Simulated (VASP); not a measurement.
A run of VASP 6.6.1 is set up as follows.

Contents of INCAR:

```
SYSTEM = TaSeS
  PREC = Accurate
  ENCUT = 500
  EDIFF = 1E-6
  ISMEAR = 0
  SIGMA = 0.05
  LREAL = .FALSE.
  LASPH = .TRUE.
  NELM = 200
  ALGO = Normal
  ISIF = 2
  LWAVE = .FALSE.
  LCHARG = .TRUE.
  ISPIN = 2
  MAGMOM = 0 0 1
  LORBIT = 11
  LMAXMIX = 4
  LDAU = .TRUE.
  LDAUTYPE = 1
  LDAUL = -1 -1 2
  LDAUU = 0 0 8
  LDAUJ = 0 0 0.7
  LDAUPRINT = 1
  GGA = PS
  LELF = .TRUE.
  LVHAR = .TRUE.
  NBANDS = 22
  GGA_COMPAT = .FALSE.
```

File KPOINTS:

```
regular mesh
0
G
  6 6 3
  0 0 0
```

File POSCAR:

```
TaSeS
1.0
    3.4333282300      0.0000000000      0.0000000000
   -1.7166641100      2.9733494600      0.0000000000
    0.0000000000      0.0000000000      6.3999508500
S Se Ta
1 1 1
Direct
    0.3333333333      0.6666666667      0.2454950000
    0.6666666667      0.3333333333      0.7439080000
    0.0000000000      0.0000000000      0.0105970000
```

Potentials or basis: VASP PAW PBE potentials, release 64 (S, Se, Ta_pv).

Launch:

```bash
$ cat potpaw_PBE.64/S/POTCAR potpaw_PBE.64/Se/POTCAR potpaw_PBE.64/Ta_pv/POTCAR > POTCAR
$ mpirun -np 1 vasp_std > vasp.out
```

Question: What does it give for the net moment?

Answer: 0.50 μB per cell.

Question: What does it give for the largest force?

Answer: 0.255 eV/Å.

Forces in eV/Å, atoms in the order of the input:
```
S    0.000  0.000  0.255
Se   0.000  0.000 -0.096
Ta   0.000  0.000 -0.160
```

Caveat: a moment this small can come from the mesh or the smearing; the PAW data sets were made with another functional, which shifts forces and pressure a little.

The PBEsol+U single point behind this (3 atoms in its input) took 70 s of wall time on one MPI rank of Intel Xeon (Emerald Rapids). The host was shared, so the time is rough.
